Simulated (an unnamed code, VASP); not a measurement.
# MgO in VASP and in the unnamed code

```xyz
2
Lattice="0.0000 2.1268 2.1268 2.1268 0.0000 2.1268 2.1268 2.1268 0.0000" Properties=species:S:1:pos:R:3 pbc="T T T"
Mg    0.0000    0.0000    0.0000
O     2.1268    2.1268    2.1268
```

Alike in both runs: task single point; functional PBE; k mesh 11 × 11 × 11; no spin polarisation.

|  | VASP | unnamed code |
| --- | --- | --- |
| version | VASP 6.6.1 | unnamed code |
| potentials or method | VASP PAW PBE potentials, release 64 (Mg, O) | plane-wave PAW DFT |
| plane-wave cutoff (eV) | 600 | 420 |
| occupations | gaussian, width 0.01 eV | fixed |
| valence electrons in the cell | 8 | 16 |

VASP gave:

* gap on the k mesh at the Fermi level (eV): 4.45

Question: Estimate the unnamed code's values.

Answer: gap on the k mesh at the Fermi level (eV): 4.46.

VASP's potentials hold 8 valence electrons a cell and the unnamed code's 16, so a difference there can come from the potentials and not from the codes.

How long it took:

|  | VASP | unnamed code |
| --- | --- | --- |
| wall time | not given | 0.89 s |
| run on | 1 core | 2 threads |
| processor | Intel Xeon 8259CL | AMD EPYC 7R13 (Zen 3) |
| launch command | `mpirun -np 1 vasp_std > vasp.out` | `dft run input.yaml --threads 2 --pin off --max-ram 18841MiB --backend cpu --events-out ev --progress --plain --runs-dir out` |

Each run was timed once on a host shared with other jobs, which can slow it. A run may also have computed things that aren't shown. The unnamed code was a development build. These times show the scale of the cost.
